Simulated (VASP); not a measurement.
# NaCd4P3 (R-3m) in VASP: settings compared

The runs below take NaCd4P3 through single point, with PBE, PBE+D4.

All numbers are computed with VASP 6.6.1; they aren't measurements. Logs are shortened: lines on timing, memory, paths and dates and some standing lists are left out, and cuts for length are marked.

**1. The cell of the first run**

The structure is trigonal, space group R-3m (No. 166). Conventional cell: a = 4.303 Å, b = 4.303 Å, c = 32.536 Å, α = 90.00°, β = 90.00°, γ = 120.00°. Within 4.0 Å of Na (site symmetry -3m) lie 6 P at 3.04 Å and 6 Cd at 3.39 Å. Within 3.4 Å of Cd (site symmetry 3m) lie 4 P at 2.55 to 3.11 Å and 3 Cd at 3.19 Å and 3 Na at 3.39 Å. Within 3.4 Å of Cd (site symmetry 3m) lie 4 P at 2.56 to 2.72 Å and 6 Cd at 3.19 to 3.34 Å. Within 3.4 Å of P (site symmetry 3m) lie 4 Cd at 2.55 to 2.56 Å and 3 Na at 3.04 Å. Within 3.6 Å of P (site symmetry -3m) lie 8 Cd at 2.72 to 3.11 Å.

**2. Single point, PBE**

INCAR

```
SYSTEM = NaCd4P3
ALGO = Normal
EDIFF = 1E-6
ENCUT = 520
GGA = PE
ISIF = 2
ISMEAR = -1
LASPH = .True.
LCHARG = .True.
LELF = .True.
LREAL = .False.
LVHAR = .True.
LWAVE = .False.
NBANDS = 45
NELM = 80
PREC = Accurate
SIGMA = 0.1
```

KPOINTS

```
k-points
0
Gamma
  5 5 5
  0 0 0
```

POSCAR

```
NaCd4P3
1.0
    2.1516030000      3.7266790000      0.0000000000
   -2.1516030000      3.7266790000      0.0000000000
    0.0000000000     -2.4844530000     10.8454400000
Na Cd P
1 4 3
Direct
    0.5000000000      0.5000000000      0.5000000000
    0.0956800000      0.0956800000      0.2870400000
    0.9043200000      0.9043200000      0.7129600000
    0.2990800000      0.2990800000      0.8972400000
    0.7009200000      0.7009200000      0.1027600000
    0.2205300000      0.2205300000      0.6615900000
    0.7794700000      0.7794700000      0.3384100000
    0.0000000000      0.0000000000      0.0000000000
```

Potentials or basis: VASP PAW PBE potentials, release 64 (Na_pv, Cd, P).

Started as:

```console
cat potpaw_PBE.64/Na_pv/POTCAR potpaw_PBE.64/Cd/POTCAR potpaw_PBE.64/P/POTCAR > POTCAR
mpirun -np 1 vasp_std > vasp.out
```

OUTCAR:

```text
SYSTEM = NaCd4P3
   EDIFF = 1E-6
   ENCUT = 520
   GGA = PE
   ISIF = 2
   ISMEAR = -1
   LASPH = .True.
   LREAL = .False.
   NELM = 80
   PREC = Accurate

 ion  position               nearest neighbor table
   1  0.500  0.500  0.500-
   2  0.096  0.096  0.287-   7 2.55   7 2.55   7 2.55   8 3.11   5 3.19   5 3.19   5 3.19
   3  0.904  0.904  0.713-   6 2.55   6 2.55   6 2.55   8 3.11   4 3.19   4 3.19   4 3.19
   4  0.299  0.299  0.897-   6 2.56   8 2.72   8 2.72   8 2.72   3 3.19   3 3.19   3 3.19   5 3.34
                             5 3.34   5 3.34
   5  0.701  0.701  0.103-   7 2.56   8 2.72   8 2.72   8 2.72   2 3.19   2 3.19   2 3.19   4 3.34
                             4 3.34   4 3.34
   6  0.221  0.221  0.662-   3 2.55   3 2.55   3 2.55   4 2.56
   7  0.779  0.779  0.338-   2 2.55   2 2.55   2 2.55   5 2.56
   8  0.000  0.000  0.000-   4 2.72   5 2.72   5 2.72   5 2.72   4 2.72   4 2.72   2 3.11   3 3.11

  LATTYP: Found a trigonal (rhomboedric) cell.
 ALAT       =    11.1263691157
 COS(alpha) =     0.9252093425

  Lattice vectors:

 A1 = (   2.1516030000,   1.2422260000,  10.8454400000)
 A2 = (  -2.1516030000,   1.2422260000,  10.8454400000)
 A3 = (   0.0000000000,  -2.4844530000,  10.8454400000)

Analysis of symmetry for initial positions (statically):
=====================================================================
 Subroutine PRICEL returns:
 Original cell was already a primitive cell.

 Routine SETGRP: Setting up the symmetry group for a
 trigonal (rhombohedral) supercell.

 Subroutine GETGRP returns: Found 12 space group operations
 (whereof 12 operations were pure point group operations)
 out of a pool of 12 trial point group operations.

The static configuration has the point symmetry D_3d.

Analysis of symmetry for dynamics (positions and initial velocities):
=====================================================================
 Subroutine PRICEL returns:
 Original cell was already a primitive cell.

 Routine SETGRP: Setting up the symmetry group for a
 trigonal (rhombohedral) supercell.

 Subroutine GETGRP returns: Found 12 space group operations
 (whereof 12 operations were pure point group operations)
 out of a pool of 12 trial point group operations.

The dynamic configuration has the point symmetry D_3d.

 Subroutine INISYM returns: Found 12 space group operations
 (whereof 12 operations are pure point group operations),
 and found     1 'primitive' translations

----------------------------------------------------------------------------------------

                                     Primitive cell

  volume of cell :     173.9247

  direct lattice vectors                    reciprocal lattice vectors
     2.151603000  3.726679000  0.000000000     0.232384878  0.134167713  0.030734887
    -2.151603000  3.726679000  0.000000000    -0.232384878  0.134167713  0.030734887
     0.000000000 -2.484453000 10.845440000     0.000000000  0.000000000  0.092204650

  length of vectors
     4.303200186  4.303200186 11.126368478     0.270089504  0.270089504  0.092204650

  position of ions in fractional coordinates (direct lattice)
     0.500000000  0.500000000  0.500000000
     0.095680000  0.095680000  0.287040000
     0.904320000  0.904320000  0.712960000
     0.299080000  0.299080000  0.897240000
     0.700920000  0.700920000  0.102760000
     0.220530000  0.220530000  0.661590000
     0.779470000  0.779470000  0.338410000
     0.000000000  0.000000000  0.000000000

  ion indices of the primitive-cell ions
   primitive index   ion index
                 1           1
                 2           2
                 3           3
                 4           4
                 5           5
                 6           6
                 7           7
                 8           8

----------------------------------------------------------------------------------------

 KPOINTS: k-points

Automatic generation of k-mesh.
 Grid dimensions read from file:
 generate k-points for:    5    5    5

 Generating k-lattice:

  Cartesian coordinates                     Fractional coordinates (reciprocal lattice)
     0.046476976  0.026833543  0.006146977     0.200000000  0.000000000  0.000000000
    -0.046476976  0.026833543  0.006146977     0.000000000  0.200000000  0.000000000
     0.000000000  0.000000000  0.018440930     0.000000000  0.000000000  0.200000000

  Length of vectors
     0.054017901  0.054017901  0.018440930

  Shift w.r.t. Gamma in fractional coordinates (k-lattice)
     0.000000000  0.000000000  0.000000000

 Subroutine IBZKPT returns following result:
 ===========================================

 Found     19 irreducible k-points:

 Following reciprocal coordinates:
            Coordinates               Weight
  0.000000  0.000000  0.000000      1.000000
  0.200000  0.000000  0.000000      6.000000
  0.400000  0.000000 -0.000000      6.000000
  0.200000  0.200000  0.000000      6.000000
  0.400000  0.200000 -0.000000     12.000000
 -0.400000  0.200000  0.000000     12.000000
[... 11 lines left out ...]
  0.000000  0.000000  0.400000      2.000000
  0.200000  0.000000  0.400000      6.000000
   k-points           NKPTS =     19   k-points in BZ     NKDIM =     19   number of bands    NBANDS=     45
   number of dos      NEDOS =    301   number of ions     NIONS =      8
   total plane-waves  NPLWV =  86016
   dimension x,y,z NGX =    32 NGY =   32 NGZ =   84
   dimension x,y,z NGXF=    64 NGYF=   64 NGZF=  168
   ions per type =               1   4   3
   NGX,Y,Z   is equivalent  to a cutoff of  12.36, 12.36, 12.55 a.u.
   NGXF,Y,Z  is equivalent  to a cutoff of  24.73, 24.73, 25.10 a.u.
 SYSTEM =  NaCd4P3
   PREC   = accura    normal or accurate (medium, high low for compatibility)
   ISTART =      0    job   : 0-new  1-cont  2-samecut
   ICHARG =      2    charge: 1-file 2-atom 10-const
   ISPIN  =      1    spin polarized calculation?
   LNONCOLLINEAR =      F non collinear calculations
   LSORBIT =      F    spin-orbit coupling
   LASPH  =      T    aspherical Exc in radial PAW
   ENCUT  =  520.0 eV  38.22 Ry    6.18 a.u.   8.00  8.00 20.69*2*pi/ulx,y,z
   NELM   =     80;   NELMIN=  2; NELMDL= -5     # of ELM steps
   EDIFF  = 0.1E-05   stopping-criterion for ELM
   LREAL  =      F    real-space projection
   EDIFFG = 0.1E-04   stopping-criterion for IOM
   NSW    =      0    number of steps for IOM
   IBRION =     -1    ionic relax: 0-MD 1-quasi-New 2-CG
   NFREE  =      0    steps in history (QN), initial steepest desc. (CG)
   ISIF   =      2    stress and relaxation
   ISYM   =      2    0-nonsym 1-usesym 2-fastsym
   POTIM  = 0.5000    time-step for ionic-motion
   TEBEG  =    0.0;   TEEND  =   0.0 temperature during run
   PSTRESS=    0.0 pullay stress
   NELECT =      70.0000    total number of electrons
   NUPDOWN=      -1.0000    fix difference up-down
   EMIN   =  10.00;   EMAX   =-10.00  energy-range for DOS
   EFERMI =   0.00;   METHOD = LEGACY
   ISMEAR =    -1;   SIGMA  =   0.10  broadening in eV -4-tet -1-fermi 0-gaus
   EFERMI_NEDOS =   21; number of points for ismear=-14 and -15
   IALGO  =     38    algorithm
   IMIX   =      4    mixing-type and parameters
     AMIX     =   0.40;   BMIX     =  1.00
     AMIX_MAG =   1.60;   BMIX_MAG =  1.00
  volume/ion in A,a.u.               =      21.74       146.71
  Fermi-wavevector in a.u.,A,eV,Ry     =   1.208705  2.284122 19.877682  1.460968
  Thomas-Fermi vector in A             =   2.344305
   LORBIT       =      0    0 simple, 1 ext, 2 COOP (PROOUT), +10 PAW based schemes
   GGA     = PE    functional components
   LHFCALC =     F    Hartree Fock is set to
   AEXX    =    0.0000 exact exchange contribution
   IVDW    =     0    specifies the selected vdW correction
   LEPSILON=     F    determine dielectric tensor
   LRPA    =     F    only Hartree local field effects (RPA)
 non-spin polarized calculation
  energy-cutoff  :      520.00
  volume of cell :      173.92
 maximum number of plane-waves:      4706
   NGX = 17   NGY = 17   NGZ = 41

 number of electron      70.0000014 magnetization

 Free energy of the ion-electron system (eV)
  ---------------------------------------------------
  ext. energy  EPLUGINS =         0.00000000
  ---------------------------------------------------
  free energy    TOTEN  =       -21.58238490 eV

  energy without entropy =      -21.56703762  energy(sigma->0) =      -21.57471126

 E-fermi :   3.3246     XC(G=0):  -9.8384

 val. band max:        3.2263417497   @ k =   0.0000   0.0000   0.0000
 cond. band min:       3.4021980175   @ k =   0.0000   0.0000   0.2000
 fundamental gap:      0.1758562677
 Fermi energy:         3.3245844879

 k-point     1 :       0.0000    0.0000    0.0000
  band No.  band energies     occupation
      1     -20.7405      2.00000
      2     -20.7244      2.00000
      3     -20.7244      2.00000
      4      -8.2242      2.00000
      5      -7.7868      2.00000
      6      -7.7712      2.00000
[... 37 lines left out ...]
     44       7.8906      0.00000
     45       7.9524      0.00000

 k-point     2 :       0.2000    0.0000    0.0000
  band No.  band energies     occupation
      1     -20.7399      2.00000
      2     -20.7271      2.00000
      3     -20.7251      2.00000
      4      -8.0397      2.00000
      5      -7.6965      2.00000
      6      -7.6568      2.00000
[... 37 lines left out ...]
     44       7.8855      0.00000
     45       8.4242      0.00000

 k-point     3 :       0.4000    0.0000   -0.0000
  band No.  band energies     occupation
      1     -20.7390      2.00000
      2     -20.7315      2.00000
      3     -20.7261      2.00000
      4      -7.7681      2.00000
      5      -7.5458      2.00000
      6      -7.5057      2.00000
[... 37 lines left out ...]
     44       9.6496      0.00000
     45       9.9497      0.00000

 k-point     4 :       0.2000    0.2000    0.0000
  band No.  band energies     occupation
      1     -20.7399      2.00000
      2     -20.7272      2.00000
      3     -20.7250      2.00000
      4      -8.0354      2.00000
      5      -7.7177      2.00000
      6      -7.6404      2.00000
[... 661 lines left out ...]
     44       9.2892      0.00000
     45       9.2980      0.00000

 k-point    18 :       0.0000    0.0000    0.4000
  band No.  band energies     occupation
      1     -20.7405      2.00000
      2     -20.7244      2.00000
      3     -20.7244      2.00000
      4      -8.1760      2.00000
      5      -7.9351      2.00000
      6      -7.6759      2.00000
[... 37 lines left out ...]
     44       7.6591      0.00000
     45       8.0921      0.00000

 k-point    19 :       0.2000    0.0000    0.4000
  band No.  band energies     occupation
      1     -20.7399      2.00000
      2     -20.7271      2.00000
      3     -20.7251      2.00000
      4      -8.0025      2.00000
      5      -7.7948      2.00000
      6      -7.5988      2.00000
[... 37 lines left out ...]
     44       8.2603      0.00000
     45       8.6397      0.00000

------------------------ aborting loop because EDIFF is reached ----------------------------------------

  FORCE on cell =-STRESS in cart. coord.  units (eV):
  Direction    XX          YY          ZZ          XY          YZ          ZX
  --------------------------------------------------------------------------------------
  -------------------------------------------------------------------------------------
  Total        4.4779387      4.4779226      4.4232571      0.0000000     -0.0000001      0.0000000
  in kB       41.2503302     41.2501816     40.7466084      0.0000000     -0.0000013      0.0000000
  external PRESSURE =      41.0823734 kB  Pullay stress =       0.0000000 kB

 VOLUME and BASIS-vectors are now :
 -----------------------------------------------------------------------------
  energy-cutoff  :      520.00
  volume of cell :      173.92
      direct lattice vectors                 reciprocal lattice vectors
     2.151603000  3.726679000  0.000000000     0.232384878  0.134167713  0.030734887
    -2.151603000  3.726679000  0.000000000    -0.232384878  0.134167713  0.030734887
     0.000000000 -2.484453000 10.845440000     0.000000000  0.000000000  0.092204650

 POSITION                                       TOTAL-FORCE (eV/Angst)
 -----------------------------------------------------------------------------------
      0.00000      2.48445      5.42272        -0.000000     -0.000000     -0.000000
      0.00000     -0.00000      3.11308         0.000000     -0.000000      0.096055
      0.00000      4.96891      7.73236         0.000000      0.000000     -0.096055
      0.00000     -0.00000      9.73096         0.000000     -0.000000      0.149520
      0.00000      4.96891      1.11448         0.000000      0.000000     -0.149520
      0.00000     -0.00000      7.17523         0.000000      0.000000     -0.251589
      0.00000      4.96891      3.67021         0.000000     -0.000000      0.251589
      0.00000      0.00000      0.00000         0.000000     -0.000000     -0.000000
 -----------------------------------------------------------------------------------
    total drift:                               -0.000000      0.000000      0.000000

  FREE ENERGIE OF THE ION-ELECTRON SYSTEM (eV)
  ---------------------------------------------------
  free  energy   TOTEN  =       -21.5823849043 eV

  energy  without entropy=      -21.5670376154  energy(sigma->0) =      -21.57471126
```

Run time: 2.8 min. Hardware: 1 thread of Intel Xeon Platinum 8559C (Emerald Rapids), shared host; peak memory 0.34 GiB.

What came out:

- Free energy: -21.5824 eV
- Pressure: 4.1 GPa
- Largest force: 0.252 eV/Å
- Band gap on the k mesh: zero (filled and empty bands touch)

Forces on the atoms (eV/Å):
```
Na   0.000  0.000  0.000
Cd   0.000  0.000  0.096
Cd   0.000  0.000 -0.096
Cd   0.000  0.000  0.150
Cd   0.000  0.000 -0.150
P    0.000  0.000 -0.252
P    0.000  0.000  0.252
P    0.000  0.000  0.000
```

Levels at points of the mesh, in eV from the Fermi level:
```tsv
k point	band 33	band 34	band 35	band 36	band 37	band 38
(0.00, 0.00, 0.00)	-0.35	-0.10	-0.10	-0.10	0.70	1.09
```

Caveat: the cell stands under pressure; semilocal functionals underestimate gaps, and a narrow one can read as zero.

**3. Single point, PBE+D4**

INCAR

```
SYSTEM = NaCd4P3
PREC = Accurate
ENCUT = 520
EDIFF = 1E-7
ISMEAR = -1
SIGMA = 0.1
LREAL = .FALSE.
LASPH = .TRUE.
NELM = 80
ALGO = Normal
ISIF = 2
LWAVE = .FALSE.
LCHARG = .FALSE.
GGA = PE
IVDW = 13
NBANDS = 45
```

KPOINTS

```
regular mesh
0
G
  5 5 5
  0 0 0
```

POSCAR is that of step 2.

Potentials or basis: VASP PAW PBE potentials, release 64 (Na_pv, Cd, P).

Started as:

```console
cat potpaw_PBE.64/Na_pv/POTCAR potpaw_PBE.64/Cd/POTCAR potpaw_PBE.64/P/POTCAR > POTCAR
mpirun -np 1 vasp_std > vasp.out
```

It took 2.6 min on 1 thread of Intel Xeon Platinum 8559C (Emerald Rapids), shared host; peak memory 0.34 GiB.

Results (log left out):

- Free energy: -24.0891 eV
- Pressure: 1.8 GPa
- Largest force: 0.233 eV/Å
- Band gap on the k mesh: zero (filled and empty bands touch)
- Dispersion energy per atom: -0.313 eV

Forces on the atoms (eV/Å):
```
Na   0.000  0.000  0.000
Cd   0.000  0.000  0.072
Cd   0.000  0.000 -0.072
Cd   0.000  0.000  0.173
Cd   0.000  0.000 -0.173
P    0.000  0.000 -0.233
P    0.000  0.000  0.233
P    0.000  0.000  0.000
```

Levels at points of the mesh, in eV from the Fermi level:
| k point | band 33 | band 34 | band 35 | band 36 | band 37 | band 38 |
| --- | --- | --- | --- | --- | --- | --- |
| (0.00, 0.00, 0.00) | -0.35 | -0.10 | -0.10 | -0.10 | 0.70 | 1.09 |

Caveat: semilocal functionals underestimate gaps, and a narrow one can read as zero.

**4. Single point, PBE**

INCAR

```
  ALGO = Normal
  EDIFF = 1E-6
  ENCUT = 520
  GGA = PE
  ISIF = 2
  ISMEAR = -1
  LASPH = True
  LCHARG = False
  LREAL = False
  LWAVE = False
  NBANDS = 45
  NELM = 100
  PREC = Accurate
  SIGMA = 0.1
```

KPOINTS

```
k-points
0
Gamma
  6 6 6
```

POSCAR is that of step 3.

Started as:

```console
cat potpaw_PBE.64/Na_pv/POTCAR potpaw_PBE.64/Cd/POTCAR potpaw_PBE.64/P/POTCAR > POTCAR
mpirun -np 1 vasp_std > vasp.out
```

Wall time 7.2 min (1 thread of AMD EPYC (Zen 3), shared host); peak memory 0.36 GiB.

The run converged. Its results:

```
Free energy            : -21.6283 eV
Pressure               : 4.1 GPa
Largest force          : 0.242 eV/Å
Band gap on the k mesh : zero (filled and empty bands touch)
```

Forces on the atoms (eV/Å):
```
Na   0.000  0.000  0.000
Cd   0.000  0.000  0.106
Cd   0.000  0.000 -0.106
Cd   0.000  0.000  0.142
Cd   0.000  0.000 -0.142
P    0.000  0.000 -0.242
P    0.000  0.000  0.242
P    0.000  0.000  0.000
```

Levels at points of the mesh, in eV from the Fermi level:
| k point | band 32 | band 33 | band 34 | band 35 | band 36 | band 37 | band 38 | band 39 |
| --- | --- | --- | --- | --- | --- | --- | --- | --- |
| (0.00, 0.00, 0.00) | -0.56 | -0.36 | -0.11 | -0.10 | -0.10 | 0.70 | 1.09 | 3.32 |
| (0.50, 0.00, 0.00) | -2.57 | -1.91 | -1.42 | -1.16 | 0.50 | 1.36 | 1.97 | 2.05 |
| (0.50, 0.50, 0.00) | -2.63 | -1.69 | -1.34 | -1.14 | 0.42 | 1.28 | 2.14 | 2.35 |
| (0.00, 0.00, 0.50) | -0.35 | -0.35 | -0.29 | -0.29 | 0.13 | 1.14 | 1.32 | 3.35 |

Caveat: the cell stands under pressure; semilocal functionals underestimate gaps, and a narrow one can read as zero.

**5. Overview**

| level | k mesh | gap on the mesh (eV) | pressure (GPa) | largest force (eV/Å) |
| --- | --- | --- | --- | --- |
| PBE | 5 × 5 × 5 | none | 4.1 | 0.25 |
| PBE+D4 | 5 × 5 × 5 | none | 1.8 | 0.23 |
| PBE | 6 × 6 × 6 | none | 4.1 | 0.24 |

Alike in all rows: task single point; potentials or basis VASP PAW PBE potentials, release 64 (Na_pv, Cd, P); no spin polarisation; cell as given; cutoff (eV) 520; smearing fermi-dirac 0.1 eV.

The pressure there spans 1.8 GPa (PBE+D4) to 4.1 GPa (PBE); a positive pressure means that this level wants a larger cell, a negative one a smaller.

Caveats: semilocal functionals underestimate gaps, and a narrow one can read as zero; the cell stands under pressure (at least some runs).

Total energies depend on the potentials used, so only differences within one code and one set of settings carry meaning.

The gap in the log of VASP goes by the Fermi energy; the results here count the filled bands.